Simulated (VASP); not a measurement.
Wanted: the native input for a VASP 6.6.1 run.

```
Task                   : single point
Functional             : r2SCAN
Potentials or basis    : VASP PAW PBE potentials, release 64 (Sn_d)
Cutoff                 : 520 eV
k mesh                 : 8 × 8 × 8
Occupations            : gaussian, width 0.3 eV
Spin                   : no spin polarisation
Dipole correction      : no
Further INCAR settings : ALGO = Normal; EDIFF = 1e-07; NBANDS = 21
```

The system is Sn.

```xyz
2
Lattice="0.0000 3.2841 3.2841 3.2841 0.0000 3.2841 3.2841 3.2841 0.0000" Properties=species:S:1:pos:R:3 pbc="T T T"
Sn    3.2841    3.2841    3.2841
Sn    4.9261    4.9261    4.9261
```

This isn't the form of Sn at room conditions, which is tetragonal (white tin).

The input as run:

POSCAR

```
Sn
1.0
    0.0000000000      3.2840539893      3.2840539893
    3.2840539893      0.0000000000      3.2840539893
    3.2840539893      3.2840539893      0.0000000000
Sn
2
Direct
    0.5000000000      0.5000000000      0.5000000000
    0.7500000000      0.7500000000      0.7500000000
```

INCAR.step1

```
SYSTEM = Sn
ALGO     = Normal         ! electronic algorithm
EDIFF    = 1E-4           ! SCF threshold, eV
ENCUT    = 520            ! plane-wave cutoff, eV
GGA      = PE             ! functional
ISMEAR   = 0              ! smearing method
LASPH    = .TRUE.         ! aspherical terms in the spheres
LCHARG   = .FALSE.        ! write CHGCAR
LREAL    = .FALSE.        ! projectors in reciprocal space
LWAVE    = .TRUE.         ! write WAVECAR
NBANDS   = 21             ! bands
NELM     = 100            ! most SCF steps
PREC     = Accurate       ! precision mode
SIGMA    = 0.3            ! smearing width, eV
```

INCAR.step2

```
SYSTEM = Sn
ALGO     = Normal         ! electronic algorithm
EDIFF    = 1E-7           ! SCF threshold, eV
ENCUT    = 520            ! plane-wave cutoff, eV
ISIF     = 2              ! what is computed and relaxed
ISMEAR   = 0              ! smearing method
ISTART   = 1            
LASPH    = .TRUE.         ! aspherical terms in the spheres
LCHARG   = .FALSE.        ! write CHGCAR
LMIXTAU  = .TRUE.       
LREAL    = .FALSE.        ! projectors in reciprocal space
LWAVE    = .FALSE.        ! write WAVECAR
METAGGA  = R2SCAN         ! meta-GGA
NBANDS   = 21             ! bands
NELM     = 100            ! most SCF steps
PREC     = Accurate       ! precision mode
SIGMA    = 0.3            ! smearing width, eV
```

KPOINTS

```
k-points
0
G
  8 8 8
  0 0 0
```

Potentials or basis: VASP PAW PBE potentials, release 64 (Sn_d).

Launch:

```sh
$ cat potpaw_PBE.64/Sn_d/POTCAR > POTCAR
$ cp INCAR.step1 INCAR
$ mpirun -np 1 vasp_std > vasp.out
$ cp INCAR.step2 INCAR
$ mpirun -np 1 vasp_std > vasp.out
```

It gave:

```yaml
Pressure: 0.0 GPa
Band_gap_on_the_k_mesh: zero (filled and empty bands touch)
```

Caveat: so wide a smearing shifts energies and pressures; the PAW data sets were made with another functional, which shifts forces and pressure a little; spin-orbit coupling is left out, which moves the levels of the heavy elements.

Run time: 67 s on 1 thread of Intel(R) Xeon(R) 6975P-C (Granite Rapids), with other jobs on the host, peak memory 0.22 GiB.
